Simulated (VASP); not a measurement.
# SiB2 in VASP: relaxation of cell and atoms with PBE

Aim: the relaxation of cell and atoms of SiB2 with PBE.

Program: VASP 6.6.1. These are calculated values, not measurements. Logs are shortened: lines on timing, memory, paths and dates and some standing lists are left out, and cuts for length are marked.

### 1 The cell of the first run

The typed cell holds 3 atoms: a = 3.019 Å, b = 3.019 Å, c = 3.385 Å, α = 90.00°, β = 90.00°, γ = 120.00°.

### 2 Relaxation of cell and atoms, PBE

The input, INCAR:

```
PREC = Accurate
ENCUT = 500
EDIFF = 1E-7
ISMEAR = -1
SIGMA = 0.1
LREAL = F
LASPH = T
NELM = 120
ALGO = Normal
ISIF = 3
LWAVE = F
LCHARG = F
GGA = PE
IBRION = 2
NSW = 80
EDIFFG = -0.03
GGA_COMPAT = F
NELMIN = 4
```

The input, KPOINTS:

```
Automatic mesh
0
Gamma
  11 11 9
```

The input, POSCAR:

```
SiB2
1.0
    3.0192150000      0.0000000000      0.0000000000
   -1.5096070000      2.6147170000      0.0000000000
    0.0000000000      0.0000000000      3.3845980000
B Si
2 1
Direct
    0.3333000000      0.6667000000      0.5000000000
    0.6666000000      0.3333000000      0.5000000000
    0.0000000000      0.0000000000      0.0000000000
```

Potentials or basis: VASP PAW PBE potentials, release 64 (B, Si).

The run is started by

```bash
$ cat potpaw_PBE.64/B/POTCAR potpaw_PBE.64/Si/POTCAR > POTCAR
$ mpirun -np 1 vasp_std > vasp.out
```

OUTCAR:

```text
PREC = Accurate
   ENCUT = 500
   EDIFF = 1E-7
   ISMEAR = -1
   LREAL = F
   LASPH = T
   NELM = 120
   ISIF = 3
   GGA = PE
   IBRION = 2
   NSW = 80
   EDIFFG = -0.03
   NELMIN = 4

 ion  position               nearest neighbor table
   1  0.333  0.667  0.500-   2 1.74   2 1.74   2 1.74   3 2.43   3 2.43   3 2.43   3 2.43   3 2.43
                             3 2.43
   2  0.667  0.333  0.500-   1 1.74   1 1.74   1 1.74   3 2.43   3 2.43   3 2.43   3 2.43   3 2.43
                             3 2.43
   3  0.000  0.000  0.000-   1 2.43   1 2.43   2 2.43   2 2.43   2 2.43   2 2.43   1 2.43   1 2.43
                             2 2.43   2 2.43   1 2.43   1 2.43

  LATTYP: Found a hexagonal cell.
 ALAT       =     3.0192150000
 C/A-ratio  =     1.1210192053

  Lattice vectors:

 A1 = (   3.0192150000,   0.0000000000,   0.0000000000)
 A2 = (  -1.5096070000,   2.6147170000,   0.0000000000)
 A3 = (   0.0000000000,   0.0000000000,   3.3845980000)

Analysis of symmetry for initial positions (statically):
=====================================================================
 Subroutine PRICEL returns:
 Original cell was already a primitive cell.

 Routine SETGRP: Setting up the symmetry group for a
 hexagonal supercell.

 Subroutine GETGRP returns: Found  4 space group operations
 (whereof  4 operations were pure point group operations)
 out of a pool of 24 trial point group operations.

The static configuration has the point symmetry C_2v.

Analysis of symmetry for dynamics (positions and initial velocities):
=====================================================================
 Subroutine PRICEL returns:
 Original cell was already a primitive cell.

 Routine SETGRP: Setting up the symmetry group for a
 hexagonal supercell.

 Subroutine GETGRP returns: Found  4 space group operations
 (whereof  4 operations were pure point group operations)
 out of a pool of 24 trial point group operations.

The dynamic configuration has the point symmetry C_2v.

 Subroutine INISYM returns: Found  4 space group operations
 (whereof  4 operations are pure point group operations),
 and found     1 'primitive' translations

----------------------------------------------------------------------------------------

                                     Primitive cell

  volume of cell :      26.7193

  direct lattice vectors                    reciprocal lattice vectors
     3.019215000  0.000000000  0.000000000     0.331211921  0.191225220  0.000000000
    -1.509607000  2.614717000  0.000000000     0.000000000  0.382450567  0.000000000
     0.000000000  0.000000000  3.384598000     0.000000000  0.000000000  0.295456063

  length of vectors
     3.019215000  3.019214846  3.384598000     0.382450548  0.382450567  0.295456063

  position of ions in fractional coordinates (direct lattice)
     0.333300000  0.666700000  0.500000000
     0.666600000  0.333300000  0.500000000
     0.000000000  0.000000000  0.000000000

  ion indices of the primitive-cell ions
   primitive index   ion index
                 1           1
                 2           2
                 3           3

----------------------------------------------------------------------------------------

 KPOINTS: Automatic mesh

Automatic generation of k-mesh.
 Grid dimensions read from file:
 generate k-points for:   11   11    9

 Generating k-lattice:

  Cartesian coordinates                     Fractional coordinates (reciprocal lattice)
     0.030110175  0.017384111  0.000000000     0.090909091  0.000000000  0.000000000
     0.000000000  0.034768233  0.000000000     0.000000000  0.090909091  0.000000000
     0.000000000  0.000000000  0.032828451     0.000000000  0.000000000  0.111111111

  Length of vectors
     0.034768232  0.034768233  0.032828451

  Shift w.r.t. Gamma in fractional coordinates (k-lattice)
     0.000000000  0.000000000  0.000000000

 Subroutine IBZKPT returns following result:
 ===========================================

 Found    180 irreducible k-points:

 Following reciprocal coordinates:
            Coordinates               Weight
  0.000000  0.000000  0.000000      1.000000
  0.090909 -0.000000  0.000000      4.000000
  0.000000  0.090909  0.000000      2.000000
  0.181818 -0.000000  0.000000      4.000000
  0.000000  0.181818  0.000000      2.000000
  0.272727  0.000000  0.000000      4.000000
[... 16 lines left out ...]
  0.454545  0.090909  0.000000      4.000000
 -0.090909 -0.454545  0.000000      2.000000
 [... further k-points ...]
   k-points           NKPTS =    180   k-points in BZ     NKDIM =    180   number of bands    NBANDS=      9
   number of dos      NEDOS =    301   number of ions     NIONS =      3
   total plane-waves  NPLWV =  16128
   dimension x,y,z NGX =    24 NGY =   24 NGZ =   28
   dimension x,y,z NGXF=    48 NGYF=   48 NGZF=   56
   ions per type =               2   1
   NGX,Y,Z   is equivalent  to a cutoff of  13.22, 13.22, 13.75 a.u.
   NGXF,Y,Z  is equivalent  to a cutoff of  26.43, 26.43, 27.51 a.u.
 SYSTEM =  unknown system
   PREC   = accura    normal or accurate (medium, high low for compatibility)
   ISTART =      0    job   : 0-new  1-cont  2-samecut
   ICHARG =      2    charge: 1-file 2-atom 10-const
   ISPIN  =      1    spin polarized calculation?
   LNONCOLLINEAR =      F non collinear calculations
   LSORBIT =      F    spin-orbit coupling
   LASPH  =      T    aspherical Exc in radial PAW
   ENCUT  =  500.0 eV  36.75 Ry    6.06 a.u.   5.50  5.50  6.17*2*pi/ulx,y,z
   NELM   =    120;   NELMIN=  4; NELMDL= -5     # of ELM steps
   EDIFF  = 0.1E-06   stopping-criterion for ELM
   LREAL  =      F    real-space projection
   EDIFFG = -.3E-01   stopping-criterion for IOM
   NSW    =     80    number of steps for IOM
   IBRION =      2    ionic relax: 0-MD 1-quasi-New 2-CG
   NFREE  =      1    steps in history (QN), initial steepest desc. (CG)
   ISIF   =      3    stress and relaxation
   ISYM   =      2    0-nonsym 1-usesym 2-fastsym
   POTIM  = 0.5000    time-step for ionic-motion
   TEBEG  =    0.0;   TEEND  =   0.0 temperature during run
   PSTRESS=    0.0 pullay stress
   NELECT =      10.0000    total number of electrons
   NUPDOWN=      -1.0000    fix difference up-down
   EMIN   =  10.00;   EMAX   =-10.00  energy-range for DOS
   EFERMI =   0.00;   METHOD = LEGACY
   ISMEAR =    -1;   SIGMA  =   0.10  broadening in eV -4-tet -1-fermi 0-gaus
   EFERMI_NEDOS =   21; number of points for ismear=-14 and -15
   IALGO  =     38    algorithm
   IMIX   =      4    mixing-type and parameters
     AMIX     =   0.40;   BMIX     =  1.00
     AMIX_MAG =   1.60;   BMIX_MAG =  1.00
  volume/ion in A,a.u.               =       8.91        60.10
  Fermi-wavevector in a.u.,A,eV,Ry     =   1.179776  2.229453 18.937560  1.391871
  Thomas-Fermi vector in A             =   2.316081
   LORBIT       =      0    0 simple, 1 ext, 2 COOP (PROOUT), +10 PAW based schemes
   GGA     = PE    functional components
   LHFCALC =     F    Hartree Fock is set to
   AEXX    =    0.0000 exact exchange contribution
   IVDW    =     0    specifies the selected vdW correction
   LEPSILON=     F    determine dielectric tensor
   LRPA    =     F    only Hartree local field effects (RPA)
 conjugate gradient relaxation of ions
 non-spin polarized calculation
  energy-cutoff  :      500.00
  volume of cell :       26.72
 maximum number of plane-waves:       709
 NGX is ok and might be reduce to    24

--------------------------------------- Ionic step        1  -------------------------------------------

 number of electron      10.0000000 magnetization

 Free energy of the ion-electron system (eV)
  ---------------------------------------------------
  ext. energy  EPLUGINS =         0.00000000
  ---------------------------------------------------
  free energy    TOTEN  =       -17.19998103 eV

  energy without entropy =      -17.17632692  energy(sigma->0) =      -17.18815398

------------------------ aborting loop because EDIFF is reached ----------------------------------------

  FORCE on cell =-STRESS in cart. coord.  units (eV):
  Direction    XX          YY          ZZ          XY          YZ          ZX
  --------------------------------------------------------------------------------------
  -------------------------------------------------------------------------------------
  Total       -1.1853708     -1.1835757      2.4293353     -0.0000002      0.0000000      0.0000000
  in kB      -71.0786170    -70.9709764    145.6707061     -0.0000136      0.0000000      0.0000000
  external PRESSURE =       1.2070376 kB  Pullay stress =       0.0000000 kB
[... 133 lines left out ...]
  energy  without entropy=      -17.2407064444  energy(sigma->0) =      -17.25153500

--------------------------------------- Ionic step        5  -------------------------------------------

 number of electron      10.0000000 magnetization

 Free energy of the ion-electron system (eV)
  ---------------------------------------------------
  ext. energy  EPLUGINS =         0.00000000
  ---------------------------------------------------
  free energy    TOTEN  =       -17.26610774 eV

  energy without entropy =      -17.24471133  energy(sigma->0) =      -17.25540954

 E-fermi :   9.4752     XC(G=0): -11.8118

 val. band max:        9.4438916692   @ k =  -0.1818   0.4545   0.1111
 cond. band min:       9.4829207430   @ k =   0.2727   0.2727   0.1111
 fundamental gap:      0.0390290738
 Fermi energy:         9.4751966888

 k-point     1 :       0.0000    0.0000    0.0000
  band No.  band energies     occupation
      1      -6.4341      2.00000
      2       3.0161      2.00000
      3       5.5804      2.00000
      4       8.5179      1.99986
      5       8.5186      1.99986
      6      12.5049      0.00000
      7      12.5056      0.00000
      8      17.4350      0.00000
      9      17.6153      0.00000
[... 265 lines left out ...]
 k-point    24 :      -0.0909   -0.4545    0.0000
  band No.  band energies     occupation
      1      -1.7239      2.00000
      2      -1.3911      2.00000
      3       4.3854      2.00000
      4       7.7781      2.00000
      5       8.8805      1.99479
      6       9.2366      1.83146
      7      10.1489      0.00237
      8      12.0852      0.00000
      9      15.4942      0.00000

 [... further k-points ...]

------------------------ aborting loop because EDIFF is reached ----------------------------------------

  FORCE on cell =-STRESS in cart. coord.  units (eV):
  Direction    XX          YY          ZZ          XY          YZ          ZX
  --------------------------------------------------------------------------------------
  -------------------------------------------------------------------------------------
  Total       -0.0772645     -0.0759779      0.0378324     -0.0000000      0.0000000      0.0000000
  in kB       -4.5438240     -4.4681634      2.2248714     -0.0000008      0.0000000      0.0000000
  external PRESSURE =      -2.2623720 kB  Pullay stress =       0.0000000 kB
[... 18 lines left out ...]
  FREE ENERGIE OF THE ION-ELECTRON SYSTEM (eV)
  ---------------------------------------------------
  free  energy   TOTEN  =       -17.2661077447 eV

  energy  without entropy=      -17.2447113325  energy(sigma->0) =      -17.25540954

 reached required accuracy - stopping structural energy minimisation
```

It took 94 s on 1 thread of Intel Xeon (Emerald Rapids), shared host; peak memory 0.17 GiB.

What came out:

```yaml
Free_energy: -17.2661 eV
Relaxed_volume: 9.08 Å³/atom
Relaxed_cell: a = 2.985 Å, b = 2.985 Å, c = 3.532 Å, α = 90.00°, β = 90.00°, γ = 120.00°
Space_group_after_relaxing_to_0.1_Å: P6/mmm (No. 191)
Energy_gained_by_relaxing: 22.0 meV/atom
Ionic_steps: 5
Pressure_after_relaxing: -0.2 GPa
Band_gap_on_the_k_mesh: zero (bands 5 and 6 overlap by 8.87 eV)
```

The path:
```csv
step,energy change (eV),largest force (eV/Å),pressure (GPa),volume (Å³)
1,0.0000,0.0029,0.12,26.72
2,-0.0615,0.0021,2.91,26.72
3,-0.0624,0.0016,2.54,26.72
4,-0.0624,0.0015,2.48,26.72
5,-0.0661,0.0011,-0.23,27.24
```

Final structure:
```xyz
3
Lattice="2.9845 0.0000 0.0000 -1.4923 2.5847 0.0000 0.0000 0.0000 3.5317" Properties=species:S:1:pos:R:3 pbc="T T T"
B    -0.0002    1.7231    1.7659
B     1.4921    0.8615    1.7659
Si   -1.4923    2.5847    0.0000
```

The gap in the log of VASP goes by the Fermi energy; the results here count the filled bands.